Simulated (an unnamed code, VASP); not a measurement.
# Two plane-wave programs on CuF

INCAR

```
SYSTEM = CuF
  ALGO = Normal
  EDIFF = 1E-6
  ENCUT = 600
  GGA = PE
  GGA_COMPAT = .False.
  ISIF = 2
  ISMEAR = -1
  LASPH = .True.
  LCHARG = .False.
  LREAL = .False.
  LWAVE = .False.
  NBANDS = 16
  NELM = 120
  PREC = Accurate
  SIGMA = 0.1
```

File KPOINTS:

```
k-points
0
Gamma
  6 6 6
  0 0 0
```

The input POSCAR:

```
CuF
1.0
    2.8236870000      0.0000000000      0.0000000000
    0.0000000000      2.8236870000      0.0000000000
    0.0000000000      0.0000000000      2.8236870000
F Cu
1 1
Direct
    0.0000000000      0.0000000000      0.0000000000
    0.5000000000      0.5000000000      0.5000000000
```

Input for the unnamed code:

```yaml
crystal:
  lattice:
    - [2.823687, 0.0, 0.0]
    - [0.0, 2.823687, 0.0]
    - [0.0, 0.0, 2.823687]
  atoms:
    - { symbol: F, position: [0.0, 0.0, 0.0] }
    - { symbol: Cu, position: [0.5, 0.5, 0.5] }
  symmetry: { tolerance: 0.0003 }
kpoints:
  mp_grid: { grid: [6, 6, 6], shift: [0, 0, 0] }
magnetization:
  spin_polarized: false
scf:
  occupations: { method: fermi_dirac }
hamiltonian:
  pseudopotentials: { kind: paw }
  xc: pbe
basis:
  ecutwfc: 420
output:
  forces: true
  stress: true
  eigenvalues: true
```

Alike in both runs: task single point; functional PBE; k mesh 6 × 6 × 6; no spin polarisation.

```csv
,VASP,unnamed code
version,VASP 6.6.1,unnamed code
potentials or method,"VASP PAW PBE potentials, release 64 (F, Cu), cutoff 600 eV",PAW plane waves
occupations,"fermi-dirac, width 0.1 eV",fermi-dirac
valence electrons in the cell,18,26
```

```csv
,VASP,unnamed code,unnamed code less VASP
gap on the k mesh at the Fermi level (eV),none,none,-
pressure (GPa),-2.8,-2.7,+0.17
```

A gap of «none» marks a metal or a gap that the smearing closes. VASP's potentials hold 18 valence electrons a cell and the unnamed code's 26, so a difference there can come from the potentials and not from the codes.

The k mesh is coarse, so the values compare programs but aren't converged.

Cost of the runs:

- unnamed code: 1.2 s of wall time on 1 thread of an Arm Neoverse N1, started by `dft run input.yaml --threads 1 --pin off --max-ram 2560MiB --backend cpu --events-out ev --progress --plain --runs-dir out`.

Each time is that of a single run on a shared host, so it is rough. A time includes anything else that the run computed. The unnamed code was a development build. These times show the scale of the cost.
